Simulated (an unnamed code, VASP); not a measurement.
## B in VASP and in the unnamed code

```
B
1.0
     5.35645    0.00000    0.00000
     0.00000    5.35645    0.00000
     0.00000    0.00000    3.97138
B
12
Direct
  0.13085 0.39858 0.90078
  0.86915 0.60142 0.40078
  0.60142 0.13085 0.65078
  0.39858 0.86915 0.15078
  0.86915 0.39858 0.09922
  0.13085 0.60142 0.59922
  0.39858 0.13085 0.34922
  0.60142 0.86915 0.84922
  0.61817 0.61817 0.62500
  0.38183 0.38183 0.12500
  0.38183 0.61817 0.37500
  0.61817 0.38183 0.87500
```

Alike in both runs: task relaxation of cell and atoms; functional PBE; k mesh 4 × 4 × 4; occupations gaussian, width 0.1 eV; no spin polarisation.

```csv
,VASP,unnamed code
version,VASP 6.6.1,unnamed code
potentials or method,"VASP PAW PBE potentials, release 64 (B), cutoff 600 eV","scalar-relativistic, plane waves, PAW"
valence electrons in the cell,36,36
```

```tsv
	VASP	unnamed code	unnamed code less VASP
gap on the k mesh at the Fermi level, each at its own relaxed structure (eV)	none	none	-
relaxed volume (Å³/atom)	11.15	11.16	+0.007
relaxed cell length with the largest relative difference (Å)	3.447	3.451	+0.0049
```

A gap of «none» marks a metal or a gap that the smearing closes.

The k mesh is coarse, so the values compare programs but aren't converged. Noted on VASP's run: the volume moved by over 15 %.

Time and hardware:

|  | VASP | unnamed code |
| --- | --- | --- |
| wall time | not given | 165 s |
| run on | 1 core | 1 thread |
| processor | Intel Xeon Platinum 8488C (Sapphire Rapids) | Intel Xeon at 2.5 GHz (Skylake/Cascade Lake) |
| launch command | `mpirun -np 1 vasp_std > vasp.out` | `dft run input.yaml --threads 1 --pin off --max-ram 2560MiB --backend cpu --events-out ev --progress --plain --runs-dir out` |

Each run was timed once on a shared host, so it is rough. The unnamed code's time covers its whole relaxation, of 15 steps. The unnamed code was a development build.
